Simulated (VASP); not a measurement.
# InSe (R3m) in VASP: settings compared, part 2 of 2

VASP 6.6.1. The steps go on from the part before.

## (5) Single point, PBE

This run uses another cell than the first one, of 29.24 Å³/atom.

INCAR

```
PREC = Accurate ; ENCUT = 520
EDIFF = 1E-6 ; ISMEAR = 0
SIGMA = 0.014 ; LREAL = F
LASPH = T ; NELM = 80
ALGO = Normal ; ISIF = 2
LWAVE = F ; LCHARG = F
GGA = PE ; NBANDS = 27
```

KPOINTS

```
Automatic mesh
0
Gamma
  8 8 8
```

POSCAR

```
InSe
1.0
    2.0000000000      1.1547005384      8.4400000000
   -2.0000000000      1.1547005384      8.4400000000
    0.0000000000     -2.3094010768      8.4400000000
In Se
2 2
Direct
    0.8886000000      0.8886000000      0.8886000000
    0.0000000000      0.0000000000      0.0000000000
    0.1719000000      0.1719000000      0.1719000000
    0.3835000000      0.3835000000      0.3835000000
```

Potentials or basis: VASP PAW PBE potentials, release 64 (In_d, Se).

Started as:

```
$ cat potpaw_PBE.64/In_d/POTCAR potpaw_PBE.64/Se/POTCAR > POTCAR
$ mpirun -np 1 vasp_std > vasp.out
```

OUTCAR:

```text
PREC = Accurate
   ENCUT = 520
   EDIFF = 1E-6
   ISMEAR = 0
   LREAL = F
   LASPH = T
   NELM = 80
   ISIF = 2
   GGA = PE

 ion  position               nearest neighbor table
   1  0.889  0.889  0.889-   3 2.63   3 2.63   3 2.63   2 2.82
   2  0.000  0.000  0.000-   4 2.64   4 2.64   4 2.64   1 2.82
   3  0.172  0.172  0.172-   1 2.63   1 2.63   1 2.63
   4  0.383  0.383  0.383-   2 2.64   2 2.64   2 2.64

  LATTYP: Found a trigonal (rhomboedric) cell.
 ALAT       =     8.7502533297
[... 917 lines left out ...]

  FORCE on cell =-STRESS in cart. coord.  units (eV):
  Direction    XX          YY          ZZ          XY          YZ          ZX
  --------------------------------------------------------------------------------------
  -------------------------------------------------------------------------------------
  Total        2.3266710      2.3266710      1.4488916      0.0000000      0.0000000      0.0000000
  in kB       31.8751695     31.8751695     19.8496756      0.0000000      0.0000000      0.0000000
  external PRESSURE =      27.8666715 kB  Pullay stress =       0.0000000 kB

 VOLUME and BASIS-vectors are now :
 -----------------------------------------------------------------------------
  energy-cutoff  :      520.00
  volume of cell :      116.95
      direct lattice vectors                 reciprocal lattice vectors
     2.000000000  1.154700538  8.440000000     0.250000000  0.144337567  0.039494471
    -2.000000000  1.154700538  8.440000000    -0.250000000  0.144337567  0.039494471
     0.000000000 -2.309401077  8.440000000     0.000000000 -0.288675135  0.039494471

 POSITION                                       TOTAL-FORCE (eV/Angst)
 -----------------------------------------------------------------------------------
      0.00000      0.00000     22.49935         0.000000      0.000000      0.380775
      0.00000      0.00000      0.00000         0.000000     -0.000000     -0.365020
      0.00000      0.00000      4.35251         0.000000      0.000000     -0.273797
      0.00000      0.00000      9.71022         0.000000      0.000000      0.258042
 -----------------------------------------------------------------------------------
    total drift:                               -0.000000      0.000000      0.000315

  FREE ENERGIE OF THE ION-ELECTRON SYSTEM (eV)
  ---------------------------------------------------
  free  energy   TOTEN  =       -14.1370823143 eV

  energy  without entropy=      -14.1370823143  energy(sigma->0) =      -14.13708231
```

OSZICAR:

```text
N       E                     dE             d eps       ncg     rms          rms(c)
DAV:   1     0.336416425835E+03    0.33642E+03   -0.17173E+04  3510   0.154E+03
DAV:   2     0.252975476653E+02   -0.31112E+03   -0.30175E+03  3526   0.384E+02
DAV:   3    -0.128082661283E+02   -0.38106E+02   -0.37477E+02  4438   0.144E+02
DAV:   4    -0.145133614150E+02   -0.17051E+01   -0.17003E+01  4180   0.315E+01
DAV:   5    -0.145837561452E+02   -0.70395E-01   -0.70382E-01  5392   0.621E+00    0.665E+00
DAV:   6    -0.141515658385E+02    0.43219E+00   -0.84334E-01  4942   0.147E+01    0.409E+00
DAV:   7    -0.141364601689E+02    0.15106E-01   -0.36390E-01  4849   0.408E+00    0.123E+00
DAV:   8    -0.141357188784E+02    0.74129E-03   -0.31402E-02  5258   0.195E+00    0.564E-01
DAV:   9    -0.141369040340E+02   -0.11852E-02   -0.58283E-03  4384   0.599E-01    0.151E-01
DAV:  10    -0.141369589337E+02   -0.54900E-04   -0.36977E-04  4755   0.138E-01    0.791E-02
DAV:  11    -0.141370790959E+02   -0.12016E-03   -0.17253E-04  4302   0.101E-01    0.221E-02
DAV:  12    -0.141370772590E+02    0.18369E-05   -0.15036E-05  5252   0.357E-02    0.154E-02
DAV:  13    -0.141370813579E+02   -0.40989E-05   -0.68786E-06  3329   0.156E-02    0.770E-03
DAV:  14    -0.141370823143E+02   -0.95647E-06   -0.31659E-06  3352   0.202E-02
   1 F= -.14137082E+02 E0= -.14137082E+02  d E =-.161257E-30
```

Wall time 11 min (1 thread of AMD EPYC 9R45 (Zen 5), shared host); peak memory 0.71 GiB.

What came out:

- Free energy: -14.1371 eV
- Pressure: 2.8 GPa
- Largest force: 0.381 eV/Å
- Band gap on the k mesh: 0.43 eV

Forces on the atoms (eV/Å):
```
In   0.000  0.000  0.381
In   0.000  0.000 -0.365
Se   0.000  0.000 -0.274
Se   0.000  0.000  0.258
```

Levels at points of the mesh, in eV from the valence-band top:
```csv
k point,band 16,band 17,band 18,band 19,band 20,band 21,band 22,band 23
"(0.00, 0.00, 0.00)",-1.31,-1.31,-1.22,-1.22,1.68,2.10,4.40,4.40
"(0.50, 0.00, 0.00)",-2.38,-2.34,-2.24,-1.67,1.21,1.96,3.64,3.98
"(0.50, 0.50, 0.00)",-2.66,-2.50,-2.06,-1.50,1.18,1.97,3.29,3.61
"(0.50, 0.50, 0.50)",-1.38,-1.14,-1.14,0.00,0.43,2.15,4.31,4.31
```

Caveat: spin-orbit coupling is left out, which moves the levels of the heavy elements.

## (6) Relaxation of cell and atoms, PBE+D3(BJ)

This run uses another cell than the first one, of 29.24 Å³/atom.

INCAR

```
  PREC = Accurate
  ENCUT = 500
  EDIFF = 1E-7
  ISMEAR = -1
  SIGMA = 0.05
  LREAL = F
  LASPH = T
  NELM = 120
  ALGO = Normal
  ISIF = 3
  LWAVE = F
  LCHARG = F
  GGA = PE
  IVDW = 12
  IBRION = 2
  NSW = 60
  EDIFFG = -0.01
  GGA_COMPAT = F
  NELMIN = 4
  KPAR = 8
```

KPOINTS

```
regular mesh
0
Gamma
  8 8 8
```

POSCAR is that of step 5.

Potentials or basis: VASP PAW PBE potentials, release 64 (In_d, Se).

Started as:

```
$ cat potpaw_PBE.64/In_d/POTCAR potpaw_PBE.64/Se/POTCAR > POTCAR
$ mpirun -np 8 vasp_std > vasp.out
```

OUTCAR:

```text
PREC = Accurate
   ENCUT = 500
   EDIFF = 1E-7
   ISMEAR = -1
   LREAL = F
   LASPH = T
   NELM = 120
   ISIF = 3
   GGA = PE
   IVDW = 12
   IBRION = 2
   NSW = 60
   EDIFFG = -0.01
   NELMIN = 4
 IVDW          = 12

 ion  position               nearest neighbor table
   1  0.889  0.889  0.889-   3 2.63   3 2.63   3 2.63   2 2.82
   2  0.000  0.000  0.000-   4 2.64   4 2.64   4 2.64   1 2.82
   3  0.172  0.172  0.172-   1 2.63   1 2.63   1 2.63
   4  0.383  0.383  0.383-   2 2.64   2 2.64   2 2.64

  LATTYP: Found a trigonal (rhomboedric) cell.
 ALAT       =     8.7502533297
 COS(alpha) =     0.8955162542

  Lattice vectors:

 A1 = (   2.0000000000,   1.1547005384,   8.4400000000)
 A2 = (  -2.0000000000,   1.1547005384,   8.4400000000)
 A3 = (   0.0000000000,  -2.3094010768,   8.4400000000)

Analysis of symmetry for initial positions (statically):
=====================================================================
 Subroutine PRICEL returns:
 Original cell was already a primitive cell.

 Routine SETGRP: Setting up the symmetry group for a
 trigonal (rhombohedral) supercell.

 Subroutine GETGRP returns: Found  6 space group operations
 (whereof  6 operations were pure point group operations)
 out of a pool of 12 trial point group operations.

The static configuration has the point symmetry C_3v.

Analysis of symmetry for dynamics (positions and initial velocities):
=====================================================================
 Subroutine PRICEL returns:
 Original cell was already a primitive cell.

 Routine SETGRP: Setting up the symmetry group for a
 trigonal (rhombohedral) supercell.

 Subroutine GETGRP returns: Found  6 space group operations
 (whereof  6 operations were pure point group operations)
 out of a pool of 12 trial point group operations.

The dynamic configuration has the point symmetry C_3v.

 Subroutine INISYM returns: Found  6 space group operations
 (whereof  6 operations are pure point group operations),
 and found     1 'primitive' translations

----------------------------------------------------------------------------------------

                                     Primitive cell

  volume of cell :     116.9481

  direct lattice vectors                    reciprocal lattice vectors
     2.000000000  1.154700538  8.440000000     0.250000000  0.144337567  0.039494471
    -2.000000000  1.154700538  8.440000000    -0.250000000  0.144337567  0.039494471
     0.000000000 -2.309401077  8.440000000     0.000000000 -0.288675135  0.039494471

  length of vectors
     8.750253330  8.750253330  8.750253330     0.291364285  0.291364285  0.291364285

  position of ions in fractional coordinates (direct lattice)
     0.888600000  0.888600000  0.888600000
     0.000000000  0.000000000  0.000000000
     0.171900000  0.171900000  0.171900000
     0.383500000  0.383500000  0.383500000

  ion indices of the primitive-cell ions
   primitive index   ion index
                 1           1
                 2           2
                 3           3
                 4           4

----------------------------------------------------------------------------------------

 KPOINTS: regular mesh

Automatic generation of k-mesh.
 Grid dimensions read from file:
 generate k-points for:    8    8    8

 Generating k-lattice:

  Cartesian coordinates                     Fractional coordinates (reciprocal lattice)
     0.031250000  0.018042196  0.004936809     0.125000000  0.000000000  0.000000000
    -0.031250000  0.018042196  0.004936809     0.000000000  0.125000000  0.000000000
     0.000000000 -0.036084392  0.004936809     0.000000000  0.000000000  0.125000000

  Length of vectors
     0.036420536  0.036420536  0.036420536

  Shift w.r.t. Gamma in fractional coordinates (k-lattice)
     0.000000000  0.000000000  0.000000000

 Subroutine IBZKPT returns following result:
 ===========================================

 Found     65 irreducible k-points:

 Following reciprocal coordinates:
            Coordinates               Weight
  0.000000  0.000000  0.000000      1.000000
  0.125000 -0.000000  0.000000      6.000000
  0.250000 -0.000000  0.000000      6.000000
  0.375000  0.000000  0.000000      6.000000
  0.500000 -0.000000  0.000000      3.000000
  0.125000  0.125000  0.000000      6.000000
[... 16 lines left out ...]
  0.250000  0.125000  0.125000      6.000000
  0.375000  0.125000  0.125000      6.000000
 [... further k-points ...]
   k-points           NKPTS =     65   k-points in BZ     NKDIM =     65   number of bands    NBANDS=     23
   number of dos      NEDOS =    301   number of ions     NIONS =      4
   total plane-waves  NPLWV = 262144
   dimension x,y,z NGX =    64 NGY =   64 NGZ =   64
   dimension x,y,z NGXF=   128 NGYF=  128 NGZF=  128
   ions per type =               2   2
   NGX,Y,Z   is equivalent  to a cutoff of  12.16, 12.16, 12.16 a.u.
   NGXF,Y,Z  is equivalent  to a cutoff of  24.32, 24.32, 24.32 a.u.
 SYSTEM =  unknown system
   PREC   = accura    normal or accurate (medium, high low for compatibility)
   ISTART =      0    job   : 0-new  1-cont  2-samecut
   ICHARG =      2    charge: 1-file 2-atom 10-const
   ISPIN  =      1    spin polarized calculation?
   LNONCOLLINEAR =      F non collinear calculations
   LSORBIT =      F    spin-orbit coupling
   LASPH  =      T    aspherical Exc in radial PAW
   ENCUT  =  500.0 eV  36.75 Ry    6.06 a.u.  15.95 15.95 15.95*2*pi/ulx,y,z
   NELM   =    120;   NELMIN=  4; NELMDL= -5     # of ELM steps
   EDIFF  = 0.1E-06   stopping-criterion for ELM
   LREAL  =      F    real-space projection
   EDIFFG = -.1E-01   stopping-criterion for IOM
   NSW    =     60    number of steps for IOM
   IBRION =      2    ionic relax: 0-MD 1-quasi-New 2-CG
   NFREE  =      1    steps in history (QN), initial steepest desc. (CG)
   ISIF   =      3    stress and relaxation
   ISYM   =      2    0-nonsym 1-usesym 2-fastsym
   POTIM  = 0.5000    time-step for ionic-motion
   TEBEG  =    0.0;   TEEND  =   0.0 temperature during run
   PSTRESS=    0.0 pullay stress
   NELECT =      38.0000    total number of electrons
   NUPDOWN=      -1.0000    fix difference up-down
   EMIN   =  10.00;   EMAX   =-10.00  energy-range for DOS
   EFERMI =   0.00;   METHOD = LEGACY
   ISMEAR =    -1;   SIGMA  =   0.05  broadening in eV -4-tet -1-fermi 0-gaus
   EFERMI_NEDOS =   21; number of points for ismear=-14 and -15
   IALGO  =     38    algorithm
   IMIX   =      4    mixing-type and parameters
     AMIX     =   0.40;   BMIX     =  1.00
     AMIX_MAG =   1.60;   BMIX_MAG =  1.00
  volume/ion in A,a.u.               =      29.24       197.30
  Fermi-wavevector in a.u.,A,eV,Ry     =   1.125481  2.126852 17.234615  1.266709
  Thomas-Fermi vector in A             =   2.262159
   LORBIT       =      0    0 simple, 1 ext, 2 COOP (PROOUT), +10 PAW based schemes
   GGA     = PE    functional components
   LHFCALC =     F    Hartree Fock is set to
   AEXX    =    0.0000 exact exchange contribution
   IVDW    =    12    specifies the selected vdW correction
   LEPSILON=     F    determine dielectric tensor
   LRPA    =     F    only Hartree local field effects (RPA)
 conjugate gradient relaxation of ions
 non-spin polarized calculation
  energy-cutoff  :      500.00
  volume of cell :      116.95
 maximum number of plane-waves:      3012
   NGX = 31   NGY = 31   NGZ = 31

--------------------------------------- Ionic step        1  -------------------------------------------

 number of electron      38.0000005 magnetization

 Free energy of the ion-electron system (eV)
  ---------------------------------------------------
  ext. energy  EPLUGINS =         0.00000000
  ---------------------------------------------------
  free energy    TOTEN  =       -14.13714738 eV

  energy without entropy =      -14.13710796  energy(sigma->0) =      -14.13712767

------------------------ aborting loop because EDIFF is reached ----------------------------------------

 Edisp (eV)   -1.19825

 E8    (eV) :    -0.5492
[... 111 lines left out ...]
  FREE ENERGIE OF THE ION-ELECTRON SYSTEM (eV)
  ---------------------------------------------------
  free  energy   TOTEN  =       -15.3508088276 eV

  energy  without entropy=      -15.3507537028  energy(sigma->0) =      -15.35078127

[... ionic steps 4 to 10 ...]

--------------------------------------- Ionic step       11  -------------------------------------------

 number of electron      37.9999997 magnetization

------------------------ aborting loop because EDIFF is reached ----------------------------------------
[... 79 lines left out ...]
--------------------------------------- Ionic step       13  -------------------------------------------

 number of electron      37.9999997 magnetization

 Free energy of the ion-electron system (eV)
  ---------------------------------------------------
  ext. energy  EPLUGINS =         0.00000000
  ---------------------------------------------------
  free energy    TOTEN  =       -14.15562927 eV

  energy without entropy =      -14.15550833  energy(sigma->0) =      -14.15556880

 E-fermi :   4.2905     XC(G=0):  -8.9156

 val. band max:        4.1398282502   @ k =   0.5000   0.5000   0.5000
 cond. band min:       4.4189004924   @ k =   0.5000   0.5000   0.5000
 fundamental gap:      0.2790722422
 Fermi energy:         4.2905028049

 k-point     1 :       0.0000    0.0000    0.0000
  band No.  band energies     occupation
      1     -10.7087      2.00000
      2     -10.5225      2.00000
      3     -10.5225      2.00000
      4     -10.4387      2.00000
      5     -10.4387      2.00000
      6     -10.4315      2.00000
[... 613 lines left out ...]
     22       8.0446      0.00000
     23       8.2140      0.00000

 [... further k-points ...]

------------------------ aborting loop because EDIFF is reached ----------------------------------------

 Edisp (eV)   -1.19850

 E8    (eV) :    -0.5497
[... 27 lines left out ...]
  FREE ENERGIE OF THE ION-ELECTRON SYSTEM (eV)
  ---------------------------------------------------
  free  energy   TOTEN  =       -15.3541300331 eV

  energy  without entropy=      -15.3540090888  energy(sigma->0) =      -15.35406956

 reached required accuracy - stopping structural energy minimisation
```

CONTCAR:

```text
InSe
   1.00000000000000
     2.0192903902633548    1.1658378504119213    8.2982787131647715
    -2.0192903902633548    1.1658378504119213    8.2982787131647715
     0.0000000000000000   -2.3316757008238427    8.2982787131647715
  In              Se
     2     2
Direct
     0.8882007269324447    0.8882007269324447    0.8882007269324447
     0.0004036013661752    0.0004036013661752    0.0004036013661752
     0.1700203855981172    0.1700203855981172    0.1700203855981172
     0.3853752861032581    0.3853752861032581    0.3853752861032581

  0.00000000E+00  0.00000000E+00  0.00000000E+00
  0.00000000E+00  0.00000000E+00  0.00000000E+00
  0.00000000E+00  0.00000000E+00  0.00000000E+00
  0.00000000E+00  0.00000000E+00  0.00000000E+00
```

Wall time 29 min (8 MPI ranks of Intel Xeon Platinum 8259CL at 2.50GHz (Skylake/Cascade Lake), shared host); peak memory 0.74 GiB.

What came out:

| Item | Value |
| --- | --- |
| Free energy | -15.3541 eV |
| Relaxed volume | 29.30 Å³/atom |
| Relaxed cell | a = 8.620 Å, b = 8.620 Å, c = 8.620 Å, α = 27.10°, β = 27.10°, γ = 27.10° |
| Space group after relaxing (to 0.1 Å) | R3m (No. 160) |
| Energy gained by relaxing | 4.7 meV/atom |
| Ionic steps | 13 |
| Pressure after relaxing | 0.0 GPa |
| Largest force after relaxing | 0.005 eV/Å |
| Band gap on the k mesh | 0.28 eV |
| Dispersion energy per atom | -0.300 eV |

Forces on the atoms (eV/Å):
```
In   0.000  0.000  0.005
In   0.000  0.000  0.001
Se   0.000  0.000 -0.005
Se   0.000  0.000 -0.002
```

Step by step:
```tsv
step	energy change (eV)	largest force (eV/Å)	pressure (GPa)	volume (Å³)
1	0.0000	0.3854	1.02	116.95
2	-0.0106	0.1954	-0.76	120.11
3	-0.0154	0.0284	-0.15	118.95
4	-0.0161	0.0369	-0.04	118.56
5	-0.0162	0.0469	0.02	118.38
6	-0.0165	0.0407	0.02	118.31
7	-0.0174	0.0436	0.02	118.09
8	-0.0183	0.0478	0.01	117.65
9	-0.0184	0.0483	0.01	117.54
10	-0.0185	0.0388	-0.17	117.50
11	-0.0187	0.0075	-0.09	117.52
12	-0.0185	0.0270	0.14	116.70
13	-0.0187	0.0053	-0.01	117.21
```

Final structure:
```
In Se
1.0
     2.01929    1.16584    8.29828
    -2.01929    1.16584    8.29828
     0.00000   -2.33168    8.29828
In Se
2 2
Direct
  0.88820 0.88820 0.88820
  0.00040 0.00040 0.00040
  0.17002 0.17002 0.17002
  0.38538 0.38538 0.38538
```

Caveat: spin-orbit coupling is left out, which moves the levels of the heavy elements. A k mesh can miss the band edges.

## (7) The runs side by side

| task | level | cell | cutoff (eV) | smearing | second try | gap on the mesh (eV) | pressure (GPa) | relaxed volume (Å³/atom) | largest force (eV/Å) |
| --- | --- | --- | --- | --- | --- | --- | --- | --- | --- |
| single point | RPBE | a = 10.753 Å, angles 22.3°, 4 atoms, atomic positions A | 520 | fermi-dirac 0.05 eV | - | 1.05 | 0.0 | - | 0.02 |
| relaxation of cell and atoms | revPBE+D3(BJ) | relaxed from a = 8.750 Å, angles 26.4°, 4 atoms, atomic positions B | 500 | fermi-dirac 0.05 eV | timeout | 0.37 | 0.0 | 28.68 | 0.01 |
| single point | PBE | a = 8.750 Å, angles 26.4°, 4 atoms, atomic positions B | 520 | gaussian 0.013 eV | - | 0.43 | 2.8 | - | 0.38 |
| single point | PBE | a = 8.750 Å, angles 26.4°, 4 atoms, atomic positions B | 520 | gaussian 0.014 eV | - | 0.43 | 2.8 | - | 0.38 |
| relaxation of cell and atoms | PBE+D3(BJ) | relaxed from a = 8.750 Å, angles 26.4°, 4 atoms, atomic positions B | 500 | fermi-dirac 0.05 eV | timeout | 0.28 | 0.0 | 29.30 | 0.01 |

Alike in all rows: potentials or basis VASP PAW PBE potentials, release 64 (In_d, Se); no spin polarisation; k mesh 8 × 8 × 8.

Caveats: spin-orbit coupling is left out, which moves the levels of the heavy elements; the PAW data sets were made with another functional, which shifts forces and pressure a little (at least some runs).

Total energies depend on the potentials used, so only differences within one code and one set of settings carry meaning.

## (8) Against experiment

Step 2. Measured gap of InSe: 1.25 eV (300 K; “The Interaction of Hydrogen with the van der Waals Crystal γ-InSe”, 2020, pmc:7321205). This calculation gives 1.05 eV (-0.20 eV). Spin-orbit coupling on In, Se is left out. The value is that of RPBE on a finite k mesh, which can miss the band edges, without temperature or zero-point motion. Semilocal functionals fall short of measured gaps as a rule.
